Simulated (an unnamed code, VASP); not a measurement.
**Sb in VASP and in the unnamed code**

File INCAR:

```
SYSTEM = Sb
PREC = Accurate ; ENCUT = 600
EDIFF = 1E-7 ; ISMEAR = -1
SIGMA = 0.05 ; LREAL = .FALSE.
LASPH = .TRUE. ; NELM = 60
ALGO = Normal ; ISIF = 3
LWAVE = .FALSE. ; LCHARG = .FALSE.
GGA = PE ; IVDW = 13
IBRION = 2 ; NSW = 60
EDIFFG = -0.01
```

The input KPOINTS:

```
Automatic mesh
0
G
  9 6 6
  0 0 0
```

POSCAR

```
Sb
1.0
    3.1224020000      0.0000000000      0.0000000000
    0.0000000000      4.3475180000      0.0000000000
   -0.0389150000      0.0000000000      4.4058520000
Sb
2
Direct
    0.0113890000      0.2500000000      0.2411660000
    0.9886110000      0.7500000000      0.7588340000
```

input.yaml

```yaml
crystal:
  lattice:
    - [3.122402, 0.0, 0.0]
    - [0.0, 4.347518, 0.0]
    - [-0.038915, 0.0, 4.405852]
  atoms:
    - { symbol: Sb, position: [0.011389, 0.25, 0.241166] }
    - { symbol: Sb, position: [0.988611, 0.75, 0.758834] }
hamiltonian:
  xc: pbe
  pseudopotentials: { kind: paw }
  dispersion: d4
kpoints:
  mp_grid: { grid: [9, 6, 6] }
scf:
  occupations: { method: fermi_dirac, width: 0.05 }
output:
  forces: true
  stress: true
  eigenvalues: true
relax:
  f_tol: 0.01
  max_steps: 40
  cell: { stress_tol: 0.05 }
```

Alike in both runs: task relaxation of cell and atoms; functional PBE; dispersion D4; k mesh 9 × 6 × 6; occupations fermi-dirac, width 0.05 eV; no spin polarisation.

|  | VASP | unnamed code |
| --- | --- | --- |
| version | VASP 6.6.1 | unnamed code |
| potentials or method | VASP PAW PBE potentials, release 64 (Sb) | unnamed-code PAW |
| plane-wave cutoff (eV) | 600 | 420 |
| valence electrons in the cell | 10 | 30 |

|  | VASP | unnamed code | unnamed code less VASP |
| --- | --- | --- | --- |
| gap on the k mesh at the Fermi level, each at its own relaxed structure (eV) | none | none | - |
| relaxed volume (Å³/atom) | 28.61 | 28.61 | +0.001 |
| relaxed length of the cell vector where the two differ most in proportion (Å) | 4.286 | 4.302 | +0.0163 |

A gap of «none» marks a metal or a gap that the smearing closes. VASP's potentials hold 10 valence electrons a cell and the unnamed code's 30, so a difference there can come from the potentials and not from the codes.

Neither program's run includes spin-orbit coupling. Noted on the unnamed code's run: the plane-wave basis is chosen anew once the cell has moved, so the energies of steps on either side of that aren't comparable.

Run times:

|  | VASP | unnamed code |
| --- | --- | --- |
| wall time | not given | 27 s |
| run on | 1 core | 2 threads |
| processor | Intel Xeon 6975P-C (Granite Rapids) | Arm Neoverse V2 |
| launch command | `mpirun -np 1 vasp_std > vasp.out` | `dft run input.yaml --threads 2 --pin off --max-ram 5632MiB --backend cpu --events-out ev --progress --plain --runs-dir out` |

Each time is that of a single run on a host shared with other jobs, which can slow it. The unnamed code's time covers its whole relaxation, of 9 steps. The unnamed code was a development build.
